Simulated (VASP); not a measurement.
# H7C2SN (C2H7NS) (Cc) in VASP: single point with PBE+D3(BJ)

Aim: the single point of H7C2SN (C2H7NS) with PBE+D3(BJ).

All numbers are computed with VASP 6.6.1; they aren't measurements. Logs are shortened: lines on timing, memory, paths and dates and some standing lists are left out, and cuts for length are marked.

## 1. The cell of the first run

The structure is monoclinic, space group Cc (No. 9). The conventional cell has a = 5.187 Å, b = 9.311 Å, c = 8.847 Å, α = 90.00°, β = 100.81°, γ = 90.00°. H (site symmetry 1) has 1 C at 0.99 Å within 1.3 Å. Within 1.3 Å of H (site symmetry 1) lie 1 C at 0.99 Å. H (site symmetry 1) has 1 C at 0.99 Å within 1.3 Å. H (site symmetry 1) has 1 C at 0.99 Å within 1.3 Å. Within 1.3 Å of H (site symmetry 1) lie 1 N at 0.93 Å. H (site symmetry 1) has 1 N at 0.80 Å within 1.1 Å. Within 1.2 Å of H (site symmetry 1) lie 1 N at 0.91 Å. C (site symmetry 1) has 2 H at 0.99 Å within 1.3 Å.

## 2. Single point, PBE+D3(BJ)

INCAR

```
SYSTEM = H7C2SN
ALGO = Normal
EDIFF = 1E-6
ENCUT = 520
GGA = PE
ISIF = 2
ISMEAR = 0
IVDW = 12
LASPH = .True.
LCHARG = .False.
LREAL = Auto
LWAVE = .False.
NBANDS = 43
NELM = 80
PREC = Accurate
SIGMA = 0.1
```

KPOINTS

```
k-points
0
Gamma
  4 4 2
  0 0 0
```

POSCAR

```
H7C2SN
1.0
    2.5935000000     -4.6556500000      0.0000000000
    2.5935000000      4.6556500000      0.0000000000
   -1.6592792075      0.0000000000      8.6900058407
H C S N
14 4 2 2
Direct
    0.9942000000      0.1520000000      0.5628000000
    0.1520000000      0.9942000000      0.0628000000
    0.1790000000      0.2292000000      0.4227000000
    0.2292000000      0.1790000000      0.9227000000
    0.8909000000      0.7179000000      0.3087000000
    0.7179000000      0.8909000000      0.8087000000
    0.7070000000      0.6390000000      0.4494000000
    0.6390000000      0.7070000000      0.9494000000
    0.5350000000      0.9130000000      0.3900000000
    0.9130000000      0.5350000000      0.8900000000
    0.4670000000      0.7270000000      0.2500000000
    0.7270000000      0.4670000000      0.7500000000
    0.6810000000      0.9830000000      0.2340000000
    0.9830000000      0.6810000000      0.7340000000
    0.0725000000      0.0739000000      0.4870000000
    0.0739000000      0.0725000000      0.9870000000
    0.8146000000      0.7954000000      0.3860000000
    0.7954000000      0.8146000000      0.8860000000
    0.3343800000      0.0002200000      0.5885000000
    0.0002200000      0.3343800000      0.0885000000
    0.6068000000      0.8670000000      0.3071000000
    0.8670000000      0.6068000000      0.8071000000
```

Potentials or basis: VASP PAW PBE potentials, release 64 (H, C, S, N).

On the command line:

```bash
$ cat potpaw_PBE.64/H/POTCAR potpaw_PBE.64/C/POTCAR potpaw_PBE.64/S/POTCAR potpaw_PBE.64/N/POTCAR > POTCAR
$ mpirun -np 1 vasp_std > vasp.out
```

OUTCAR:

```text
SYSTEM = H7C2SN
   EDIFF = 1E-6
   ENCUT = 520
   GGA = PE
   ISIF = 2
   ISMEAR = 0
   IVDW = 12
   LASPH = .True.
   LREAL = Auto
   NELM = 80
   PREC = Accurate
 IVDW          = 12

 ion  position               nearest neighbor table
   1  0.994  0.152  0.563-  15 0.99
   2  0.152  0.994  0.063-  16 0.99
   3  0.179  0.229  0.423-  15 0.99
   4  0.229  0.179  0.923-  16 0.99
   5  0.891  0.718  0.309-  17 0.99
   6  0.718  0.891  0.809-  18 0.99
   7  0.707  0.639  0.449-  17 0.99
   8  0.639  0.707  0.949-  18 0.99
   9  0.535  0.913  0.390-  21 0.93
  10  0.913  0.535  0.890-  22 0.93
  11  0.467  0.727  0.250-  21 0.80
  12  0.727  0.467  0.750-  22 0.80
  13  0.681  0.983  0.234-  21 0.91
  14  0.983  0.681  0.734-  22 0.91
  15  0.072  0.074  0.487-   1 0.99   3 0.99  17 1.51  19 1.82
  16  0.074  0.072  0.987-   2 0.99   4 0.99  18 1.51  20 1.82
  17  0.815  0.795  0.386-   7 0.99   5 0.99  21 1.49  15 1.51
  18  0.795  0.815  0.886-   8 0.99   6 0.99  22 1.49  16 1.51
  19  0.334  0.000  0.589-  15 1.82
  20  0.000  0.334  0.089-  16 1.82
  21  0.607  0.867  0.307-  11 0.80  13 0.91   9 0.93  17 1.49
  22  0.867  0.607  0.807-  12 0.80  14 0.91  10 0.93  18 1.49

  LATTYP: Found a base centered monoclinic cell.
 ALAT       =     5.1870000000
 B/A-ratio  =     1.7951224214
 C/A-ratio  =     1.7056101793
 COS(beta)  =    -0.1875527532

  Lattice vectors:

 A1 = (   2.5935000000,  -4.6556500000,   0.0000000000)
 A2 = (   2.5935000000,   4.6556500000,   0.0000000000)
 A3 = (  -1.6592792075,   0.0000000000,   8.6900058407)

Analysis of symmetry for initial positions (statically):
=====================================================================
 Subroutine PRICEL returns:
 Original cell was already a primitive cell.

 Routine SETGRP: Setting up the symmetry group for a
 base centered monoclinic supercell.

 Subroutine GETGRP returns: Found  2 space group operations
 (whereof  1 operations were pure point group operations)
 out of a pool of  4 trial point group operations.

The static configuration has the point symmetry C_1 .
 The point group associated with its full space group is C_1h.

Analysis of symmetry for dynamics (positions and initial velocities):
=====================================================================
 Subroutine PRICEL returns:
[... 141 lines left out ...]
   EDIFFG = 0.1E-04   stopping-criterion for IOM
   NSW    =      0    number of steps for IOM
   IBRION =     -1    ionic relax: 0-MD 1-quasi-New 2-CG
   NFREE  =      0    steps in history (QN), initial steepest desc. (CG)
   ISIF   =      2    stress and relaxation
   ISYM   =      2    0-nonsym 1-usesym 2-fastsym
   POTIM  = 0.5000    time-step for ionic-motion
   TEBEG  =    0.0;   TEEND  =   0.0 temperature during run
   PSTRESS=    0.0 pullay stress
   NELECT =      52.0000    total number of electrons
   NUPDOWN=      -1.0000    fix difference up-down
   EMIN   =  10.00;   EMAX   =-10.00  energy-range for DOS
   EFERMI =   0.00;   METHOD = LEGACY
   ISMEAR =     0;   SIGMA  =   0.10  broadening in eV -4-tet -1-fermi 0-gaus
   EFERMI_NEDOS =   21; number of points for ismear=-14 and -15
   IALGO  =     38    algorithm
   IMIX   =      4    mixing-type and parameters
     AMIX     =   0.40;   BMIX     =  1.00
     AMIX_MAG =   1.60;   BMIX_MAG =  1.00
  volume/ion in A,a.u.               =       9.54        64.37
  Fermi-wavevector in a.u.,A,eV,Ry     =   1.028262  1.943133 14.385746  1.057322
  Thomas-Fermi vector in A             =   2.162249
   LORBIT       =      0    0 simple, 1 ext, 2 COOP (PROOUT), +10 PAW based schemes
   GGA     = PE    functional components
   LHFCALC =     F    Hartree Fock is set to
   AEXX    =    0.0000 exact exchange contribution
   IVDW    =    12    specifies the selected vdW correction
   LEPSILON=     F    determine dielectric tensor
   LRPA    =     F    only Hartree local field effects (RPA)
 non-spin polarized calculation
 Gauss-broadening in eV      SIGMA  =   0.10
  energy-cutoff  :      520.00
  volume of cell :      209.85
 maximum number of plane-waves:      5675
   NGX = 19   NGY = 19   NGZ = 33

 number of electron      52.0000004 magnetization

 Free energy of the ion-electron system (eV)
  ---------------------------------------------------
  ext. energy  EPLUGINS =         0.00000000
  ---------------------------------------------------
  free energy    TOTEN  =      -105.31372736 eV

  energy without entropy =     -105.31372736  energy(sigma->0) =     -105.31372736

 E-fermi :   0.8778     XC(G=0):  -7.5907

 val. band max:        0.4388243564   @ k =   0.5000   0.5000   0.0000
 cond. band min:       4.1725187920   @ k =  -0.2500   0.2500   0.0000
 fundamental gap:      3.7336944356
 Fermi energy:         0.8777694311

 k-point     1 :       0.0000    0.0000    0.0000
  band No.  band energies     occupation
      1     -21.3447      2.00000
      2     -21.3251      2.00000
      3     -15.1847      2.00000
      4     -15.1171      2.00000
      5     -12.2833      2.00000
      6     -12.1099      2.00000
[... 563 lines left out ...]
     37       8.6767      0.00000
     38       8.6767      0.00000
 [bands above 38 left out]

------------------------ aborting loop because EDIFF is reached ----------------------------------------

 Edisp (eV)   -1.45586

 E8    (eV) :    -0.3685

  FORCE on cell =-STRESS in cart. coord.  units (eV):
  Direction    XX          YY          ZZ          XY          YZ          ZX
  --------------------------------------------------------------------------------------
  -------------------------------------------------------------------------------------
  Total      43.39274    18.47346    38.26976     0.00000     0.00000    -1.10702
  in kB     331.29202   141.03998   292.17944     0.00000     0.00000    -8.45184
  external pressure =      254.84 kB  Pullay stress =        0.00 kB

 VOLUME and BASIS-vectors are now :
 -----------------------------------------------------------------------------
  energy-cutoff  :      520.00
  volume of cell :      209.85
      direct lattice vectors                 reciprocal lattice vectors
     2.593500000 -4.655650000  0.000000000     0.192789666 -0.107396389  0.036811470
     2.593500000  4.655650000  0.000000000     0.192789666  0.107396389  0.036811470
    -1.659279208  0.000000000  8.690005841     0.000000000  0.000000000  0.115074721

 POSITION                                       TOTAL-FORCE (eV/Angst)
 -----------------------------------------------------------------------------------
      2.03883     -3.92099      4.89074        -0.582305      3.421482      3.184383
      2.86847      3.92099      0.54573        -0.582305     -3.421482      3.184383
      0.35729      0.23371      3.67327         3.677330      1.053703     -2.644823
     -0.47235     -0.23371      8.01827         3.677330     -1.053703     -2.644823
      3.66020     -0.80543      2.68260         0.534928     -3.293429     -3.297045
      2.83056      0.80543      7.02761         0.534928      3.293429     -3.297045
[... 14 lines left out ...]
      3.31274      1.21140      2.66870        10.434386     -5.524910     12.030146
      2.48310     -1.21140      7.01370        10.434386      5.524910     12.030146
 -----------------------------------------------------------------------------------
    total drift:                                0.014739     -0.000000     -0.001981

  FREE ENERGIE OF THE ION-ELECTRON SYSTEM (eV)
  ---------------------------------------------------
  free  energy   TOTEN  =      -106.7695869555 eV

  energy  without entropy=     -106.7695869555  energy(sigma->0) =     -106.76958696
```

stdout:

```text
POSCAR found type information on POSCAR H C S N
 POSCAR found :  4 types and      22 ions
 scaLAPACK will be used
 LDA part: xc-table for (Slater+PW92), standard interpolation
 POSCAR, INCAR and KPOINTS ok, starting setup
 FFT: planning ... GRIDC
 FFT: planning ... GRID_SOFT
 FFT: planning ... GRID
 WAVECAR not read
 entering main loop
```

Run time: 2.2 min. Hardware: 1 thread of Intel Xeon 6975P-C (Granite Rapids), shared host; peak memory 0.36 GiB.

What came out:

- Free energy: -106.7696 eV
- Pressure: 25.5 GPa
- Largest force: 20.915 eV/Å
- Band gap on the k mesh: 3.73 eV, indirect (least direct gap 3.84 eV)
- Dispersion energy per atom: -0.066 eV

Forces in eV/Å, atoms in the order of the input:
```
H    -0.582   3.421   3.184
H    -0.582  -3.421   3.184
H     3.677   1.054  -2.645
H     3.677  -1.054  -2.645
H     0.535  -3.293  -3.297
H     0.535   3.293  -3.297
H    -3.929  -0.797   2.477
H    -3.929   0.797   2.477
H    -0.673   4.897   4.343
H    -0.673  -4.897   4.343
H   -17.227  -0.699 -11.840
H   -17.227   0.699 -11.840
H     7.071   2.291  -4.289
H     7.071  -2.291  -4.289
C    -2.430  -4.012  -0.328
C    -2.430   4.012  -0.328
C     3.238   3.007   0.269
C     3.238  -3.007   0.269
S    -0.115  -0.286   0.095
S    -0.115   0.286   0.095
N    10.434  -5.525  12.030
N    10.434   5.525  12.030
```

Caveat: forces of over 1 eV/Å act on the atoms, so gaps and moduli don't describe the material at rest. PBE gaps usually lie below the measured ones, often by a third to a half.
